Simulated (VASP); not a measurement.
# Ru (Pm-3m) in VASP: single point with PBEsol+D3(BJ)

Aim: the single point of Ru with PBEsol+D3(BJ).

All numbers are computed with VASP 6.6.1; they aren't measurements. Logs are shortened: lines on timing, memory, paths and dates and some standing lists are left out, and cuts for length are marked.

**1. The cell of the first run**

Symmetry: Pm-3m, No. 221, cubic system. Conventional cell: a = 3.867 Å, b = 3.867 Å, c = 3.867 Å, α = 90.00°, β = 90.00°, γ = 90.00°. Ru (site symmetry m-3m) has 6 Ru at 3.87 Å within 5.1 Å.

**2. Single point, PBEsol+D3(BJ)**

Contents of INCAR:

```
PREC = Accurate
ENCUT = 500
EDIFF = 1E-6
ISMEAR = 0
SIGMA = 0.1
LREAL = F
LASPH = T
NELM = 120
ALGO = Normal
ISIF = 2
LWAVE = F
LCHARG = T
GGA = PS
IVDW = 12
LELF = T
LVHAR = T
NBANDS = 13
GGA_COMPAT = F
```

Contents of KPOINTS:

```
regular mesh
0
Gamma
  6 6 6
```

Contents of POSCAR:

```
Ru
1.0
    3.8674570000      0.0000000000      0.0000000000
    0.0000000000      3.8674570000      0.0000000000
    0.0000000000      0.0000000000      3.8674570000
Ru
1
Direct
    0.5000000000      0.5000000000      0.5000000000
```

Potentials or basis: VASP PAW PBE potentials, release 64 (Ru_pv).

Started as:

```
$ cat potpaw_PBE.64/Ru_pv/POTCAR > POTCAR
$ mpirun -np 1 vasp_std > vasp.out
```

OUTCAR:

```text
PREC = Accurate
   ENCUT = 500
   EDIFF = 1E-6
   ISMEAR = 0
   LREAL = F
   LASPH = T
   NELM = 120
   ISIF = 2
   GGA = PS
   IVDW = 12
 IVDW          = 12

 ion  position               nearest neighbor table
   1  0.500  0.500  0.500-

  LATTYP: Found a simple cubic cell.
 ALAT       =     3.8674570000

  Lattice vectors:

 A1 = (   3.8674570000,   0.0000000000,   0.0000000000)
 A2 = (   0.0000000000,   3.8674570000,   0.0000000000)
 A3 = (   0.0000000000,   0.0000000000,   3.8674570000)

Analysis of symmetry for initial positions (statically):
=====================================================================
 Subroutine PRICEL returns:
 Original cell was already a primitive cell.

 Routine SETGRP: Setting up the symmetry group for a
 simple cubic supercell.

 Subroutine GETGRP returns: Found 48 space group operations
 (whereof 48 operations were pure point group operations)
 out of a pool of 48 trial point group operations.

The static configuration has the point symmetry O_h .

Analysis of symmetry for dynamics (positions and initial velocities):
=====================================================================
 Subroutine PRICEL returns:
 Original cell was already a primitive cell.

 Routine SETGRP: Setting up the symmetry group for a
 simple cubic supercell.

 Subroutine GETGRP returns: Found 48 space group operations
 (whereof 48 operations were pure point group operations)
 out of a pool of 48 trial point group operations.

The dynamic configuration has the point symmetry O_h .

 Subroutine INISYM returns: Found 48 space group operations
 (whereof 48 operations are pure point group operations),
 and found     1 'primitive' translations

----------------------------------------------------------------------------------------

                                     Primitive cell

  volume of cell :      57.8464

  direct lattice vectors                    reciprocal lattice vectors
     3.867457000  0.000000000  0.000000000     0.258567839  0.000000000  0.000000000
     0.000000000  3.867457000  0.000000000     0.000000000  0.258567839  0.000000000
     0.000000000  0.000000000  3.867457000     0.000000000  0.000000000  0.258567839

  length of vectors
     3.867457000  3.867457000  3.867457000     0.258567839  0.258567839  0.258567839

  position of ions in fractional coordinates (direct lattice)
     0.500000000  0.500000000  0.500000000

  ion indices of the primitive-cell ions
   primitive index   ion index
                 1           1

----------------------------------------------------------------------------------------

 KPOINTS: regular mesh

Automatic generation of k-mesh.
 Grid dimensions read from file:
 generate k-points for:    6    6    6

 Generating k-lattice:

  Cartesian coordinates                     Fractional coordinates (reciprocal lattice)
     0.043094640  0.000000000  0.000000000     0.166666667  0.000000000  0.000000000
     0.000000000  0.043094640  0.000000000     0.000000000  0.166666667  0.000000000
     0.000000000  0.000000000  0.043094640     0.000000000  0.000000000  0.166666667

  Length of vectors
     0.043094640  0.043094640  0.043094640

  Shift w.r.t. Gamma in fractional coordinates (k-lattice)
     0.000000000  0.000000000  0.000000000

 Subroutine IBZKPT returns following result:
 ===========================================

 Found     20 irreducible k-points:

 Following reciprocal coordinates:
            Coordinates               Weight
  0.000000  0.000000  0.000000      1.000000
  0.166667  0.000000  0.000000      6.000000
  0.333333  0.000000  0.000000      6.000000
  0.500000  0.000000  0.000000      3.000000
  0.166667  0.166667  0.000000     12.000000
  0.333333  0.166667  0.000000     24.000000
[... 12 lines left out ...]
  0.500000  0.500000  0.333333      6.000000
  0.500000  0.500000  0.500000      1.000000
   k-points           NKPTS =     20   k-points in BZ     NKDIM =     20   number of bands    NBANDS=     13
   number of dos      NEDOS =    301   number of ions     NIONS =      1
   total plane-waves  NPLWV =  21952
   dimension x,y,z NGX =    28 NGY =   28 NGZ =   28
   dimension x,y,z NGXF=    56 NGYF=   56 NGZF=   56
   ions per type =               1
   NGX,Y,Z   is equivalent  to a cutoff of  12.04, 12.04, 12.04 a.u.
   NGXF,Y,Z  is equivalent  to a cutoff of  24.07, 24.07, 24.07 a.u.
 SYSTEM =  unknown system
   PREC   = accura    normal or accurate (medium, high low for compatibility)
   ISTART =      0    job   : 0-new  1-cont  2-samecut
   ICHARG =      2    charge: 1-file 2-atom 10-const
   ISPIN  =      1    spin polarized calculation?
   LNONCOLLINEAR =      F non collinear calculations
   LSORBIT =      F    spin-orbit coupling
   LASPH  =      T    aspherical Exc in radial PAW
   ENCUT  =  500.0 eV  36.75 Ry    6.06 a.u.   7.05  7.05  7.05*2*pi/ulx,y,z
   NELM   =    120;   NELMIN=  2; NELMDL= -5     # of ELM steps
   EDIFF  = 0.1E-05   stopping-criterion for ELM
   LREAL  =      F    real-space projection
   EDIFFG = 0.1E-04   stopping-criterion for IOM
   NSW    =      0    number of steps for IOM
   IBRION =     -1    ionic relax: 0-MD 1-quasi-New 2-CG
   NFREE  =      0    steps in history (QN), initial steepest desc. (CG)
   ISIF   =      2    stress and relaxation
   ISYM   =      2    0-nonsym 1-usesym 2-fastsym
   POTIM  = 0.5000    time-step for ionic-motion
   TEBEG  =    0.0;   TEEND  =   0.0 temperature during run
   PSTRESS=    0.0 pullay stress
   NELECT =      14.0000    total number of electrons
   NUPDOWN=      -1.0000    fix difference up-down
   EMIN   =  10.00;   EMAX   =-10.00  energy-range for DOS
   EFERMI =   0.00;   METHOD = LEGACY
   ISMEAR =     0;   SIGMA  =   0.10  broadening in eV -4-tet -1-fermi 0-gaus
   EFERMI_NEDOS =   21; number of points for ismear=-14 and -15
   IALGO  =     38    algorithm
   IMIX   =      4    mixing-type and parameters
     AMIX     =   0.40;   BMIX     =  1.00
     AMIX_MAG =   1.60;   BMIX_MAG =  1.00
  volume/ion in A,a.u.               =      57.85       390.37
  Fermi-wavevector in a.u.,A,eV,Ry     =   1.020216  1.927928 14.161490  1.040840
  Thomas-Fermi vector in A             =   2.153773
   LORBIT       =      0    0 simple, 1 ext, 2 COOP (PROOUT), +10 PAW based schemes
   GGA     = PS    functional components
   LHFCALC =     F    Hartree Fock is set to
   AEXX    =    0.0000 exact exchange contribution
   IVDW    =    12    specifies the selected vdW correction
   LEPSILON=     F    determine dielectric tensor
   LRPA    =     F    only Hartree local field effects (RPA)
 non-spin polarized calculation
 Gauss-broadening in eV      SIGMA  =   0.10
  energy-cutoff  :      500.00
  volume of cell :       57.85
 maximum number of plane-waves:      1492
   NGX = 15   NGY = 15   NGZ = 15

 number of electron      13.9999993 magnetization

 Free energy of the ion-electron system (eV)
  ---------------------------------------------------
  ext. energy  EPLUGINS =         0.00000000
  ---------------------------------------------------
  free energy    TOTEN  =        -2.85267590 eV

  energy without entropy =       -2.78476363  energy(sigma->0) =       -2.81871977

 E-fermi :  -0.8307     XC(G=0):  -6.9624

 val. band max:       -0.8309206509   @ k =   0.1667   0.1667   0.0000
 cond. band min:      -0.8252945549   @ k =   0.1667   0.1667   0.1667
 fundamental gap:      0.0056260960
 Fermi energy:        -0.8306649484

 k-point     1 :       0.0000    0.0000    0.0000
  band No.  band energies     occupation
      1     -42.2524      2.00000
      2     -42.2524      2.00000
      3     -42.2524      2.00000
      4      -2.7428      2.00000
      5      -1.6212      2.00000
      6      -1.6212      2.00000
      7      -0.6803      0.03341
      8      -0.6803      0.03341
      9      -0.6803      0.03341
     10       7.5742      0.00000
     11       7.5742      0.00000
     12       7.5742      0.00000
     13       9.7467      0.00000

 k-point     2 :       0.1667    0.0000    0.0000
  band No.  band energies     occupation
      1     -42.2543      2.00000
      2     -42.2523      2.00000
      3     -42.2523      2.00000
      4      -2.4675      2.00000
      5      -1.5989      2.00000
      6      -1.4853      2.00000
      7      -0.7546      0.28200
      8      -0.7546      0.28200
      9      -0.6741      0.02678
     10       5.4329      0.00000
     11       7.9382      0.00000
     12       7.9382      0.00000
     13      10.1287      0.00000

 k-point     3 :       0.3333    0.0000    0.0000
  band No.  band energies     occupation
      1     -42.2582      2.00000
      2     -42.2520      2.00000
      3     -42.2520      2.00000
      4      -1.9445      2.00000
      5      -1.5536      2.00000
      6      -0.8955      1.64059
      7      -0.8955      1.64059
      8      -0.8593      1.31492
      9      -0.6615      0.01677
     10       2.8221      0.00000
     11       8.8519      0.00000
     12       8.8519      0.00000
     13      10.5321      0.00000
[... 241 lines left out ...]
 k-point    19 :       0.5000    0.5000    0.3333
  band No.  band energies     occupation
      1     -42.2591      2.00000
      2     -42.2591      2.00000
      3     -42.2571      2.00000
      4      -1.4333      2.00000
      5      -1.2919      2.00000
      6      -1.2919      2.00000
      7      -0.7163      0.10571
      8      -0.4435      0.00000
      9       3.0087      0.00000
     10       3.8456      0.00000
     11       3.8456      0.00000
     12       6.6916      0.00000
     13       6.7397      0.00000

 k-point    20 :       0.5000    0.5000    0.5000
  band No.  band energies     occupation
      1     -42.2590      2.00000
      2     -42.2590      2.00000
      3     -42.2590      2.00000
      4      -1.3954      2.00000
      5      -1.3954      2.00000
      6      -1.3954      2.00000
      7      -0.4394      0.00000
      8      -0.4394      0.00000
      9       4.3997      0.00000
     10       4.3997      0.00000
     11       4.3997      0.00000
     12       4.4389      0.00000
     13       7.3714      0.00000

------------------------ aborting loop because EDIFF is reached ----------------------------------------

 Edisp (eV)   -0.34056

 E8    (eV) :    -0.2323

  FORCE on cell =-STRESS in cart. coord.  units (eV):
  Direction    XX          YY          ZZ          XY          YZ          ZX
  --------------------------------------------------------------------------------------
  -------------------------------------------------------------------------------------
  Total      -3.95221    -3.95221    -3.95221     0.00000     0.00000    -0.00000
  in kB    -109.46467  -109.46467  -109.46467     0.00000     0.00000    -0.00000
  external pressure =     -109.46 kB  Pullay stress =        0.00 kB

 VOLUME and BASIS-vectors are now :
 -----------------------------------------------------------------------------
  energy-cutoff  :      500.00
  volume of cell :       57.85
      direct lattice vectors                 reciprocal lattice vectors
     3.867457000  0.000000000  0.000000000     0.258567839  0.000000000  0.000000000
     0.000000000  3.867457000  0.000000000     0.000000000  0.258567839  0.000000000
     0.000000000  0.000000000  3.867457000     0.000000000  0.000000000  0.258567839

 POSITION                                       TOTAL-FORCE (eV/Angst)
 -----------------------------------------------------------------------------------
      1.93373      1.93373      1.93373         0.000000      0.000000      0.000000
 -----------------------------------------------------------------------------------
    total drift:                                0.000000      0.000000      0.000000

  FREE ENERGIE OF THE ION-ELECTRON SYSTEM (eV)
  ---------------------------------------------------
  free  energy   TOTEN  =        -3.1932339447 eV

  energy  without entropy=       -3.1253216778  energy(sigma->0) =       -3.15927781
```

Wall time 18 s (1 thread of Intel Xeon 8259CL, shared host); peak memory 0.16 GiB.

What came out:

- Free energy: -3.1932 eV
- Pressure: -10.9 GPa
- Band gap on the k mesh: zero (band 7 reaches -0.44 eV, above the bottom of band 8 at -0.86 eV)
- Dispersion energy per atom: -0.341 eV

Caveat: three body term missing; the PAW data sets were made with another functional, which shifts forces and pressure a little; pairwise dispersion overbinds metals, which lowers pressure and volume.
